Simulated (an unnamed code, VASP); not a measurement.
Two plane-wave programs on MgO

The input INCAR:

```
SYSTEM = MgO
PREC     = Accurate       ! precision mode
ENCUT    = 520            ! plane-wave cutoff, eV
EDIFF    = 1E-6           ! SCF threshold, eV
ISMEAR   = 0              ! smearing method
SIGMA    = 0.05           ! smearing width, eV
LREAL    = .False.        ! projectors in reciprocal space
LASPH    = .True.         ! aspherical terms in the spheres
NELM     = 80             ! most SCF steps
ALGO     = Normal         ! electronic algorithm
ISIF     = 2              ! what is computed and relaxed
LWAVE    = .False.        ! write WAVECAR
LCHARG   = .True.         ! write CHGCAR
GGA      = CA             ! functional
LELF     = .True.         ! ELF
LVHAR    = .True.       
NBANDS   = 26             ! bands
```

Contents of KPOINTS:

```
regular mesh
0
Gamma
  6 6 6
  0 0 0
```

File POSCAR:

```
MgO
1.0
    4.1607146133      0.0000000000      0.0000000000
    0.0000000000     -4.1607146133      0.0000000000
    0.0000000000      0.0000000000     -4.1607146133
Mg O
4 4
Direct
   -0.0530239000      1.0530239000      1.0249957062
    0.5000000000      0.5000000000      1.0000000000
    0.5000000000      1.0000000000      0.5000000000
    0.0000000000      0.5000000000      0.5000000000
    0.5000000000      0.0000000000      0.0000000000
    0.0000000000      0.5000000000      0.0000000000
    0.0000000000      0.0000000000      0.5000000000
    0.5000000000      0.5000000000      0.5000000000
```

Input for the unnamed code:

```yaml
crystal:
  lattice:
    - [4.1607146133, 0.0, 0.0]
    - [0.0, -4.1607146133, 0.0]
    - [0.0, 0.0, -4.1607146133]
  atoms:
    - { symbol: Mg, position: [-0.0530239, 1.0530239, 1.0249957062] }
    - { symbol: Mg, position: [0.5, 0.5, 1.0] }
    - { symbol: Mg, position: [0.5, 1.0, 0.5] }
    - { symbol: Mg, position: [0.0, 0.5, 0.5] }
    - { symbol: O, position: [0.5, 0.0, 0.0] }
    - { symbol: O, position: [0.0, 0.5, 0.0] }
    - { symbol: O, position: [0.0, 0.0, 0.5] }
    - { symbol: O, position: [0.5, 0.5, 0.5] }
basis:
  ecutwfc: 420
kpoints:
  mp_grid: { grid: [6, 6, 6] }
hamiltonian:
  xc: lda
  pseudopotentials: { kind: paw, paw: { folder: soft_1 } }
scf:
  occupations: { method: gaussian, width: 0.05 }
output:
  forces: true
  stress: true
  eigenvalues: true
```

Alike in both runs: task single point; functional LDA; k mesh 6 × 6 × 6; occupations gaussian, width 0.05 eV; no spin polarisation.

```csv
,VASP,unnamed code
version,VASP 6.6.1,unnamed code
potentials or method,"VASP PAW LDA potentials, release 64 (Mg, O), cutoff 520 eV","scalar-relativistic, plane waves, PAW"
valence electrons in the cell,32,64
```

The unnamed code gave:

```
gap on the k mesh at the Fermi level (eV)                     : 5.00
least direct gap on the mesh (eV)                             : 5.00
pressure (GPa)                                                : 3.4
traceless stress, the component that is largest in VASP (GPa) : -2.34
rms of the force components (eV/Å)                            : 0.859
```

Q: Estimate VASP's values.

A: gap on the k mesh at the Fermi level (eV): 4.99; least direct gap on the mesh (eV): 4.99; pressure (GPa): 1.7; traceless stress, the component that is largest in VASP (GPa): -2.44; rms of the force components (eV/Å): 0.883.

LDA's correlation is that of Perdew and Zunger in VASP and of Perdew and Wang (1992) in the unnamed code. Atom by atom the forces differ by 0.025 eV/Å (rms over components). VASP's potentials hold 32 valence electrons a cell and the unnamed code's 64, so a difference there can come from the potentials and not from the codes.

How long it took:

|  | unnamed code | VASP |
| --- | --- | --- |
| wall time | 16 s | not given |
| run on | 2 threads | 1 core |
| processor | Arm Neoverse N1 | Intel Xeon 6975P-C |
| launch command | `dft run input.yaml --threads 2 --pin off --max-ram 4096MiB --backend cpu --events-out ev --progress --plain --runs-dir out` | `mpirun -np 1 vasp_std > vasp.out` |

Each run was timed once on a host shared with other jobs, which can slow it. A run may also have computed things that aren't shown. The unnamed code was a development build. These times show the scale of the cost.
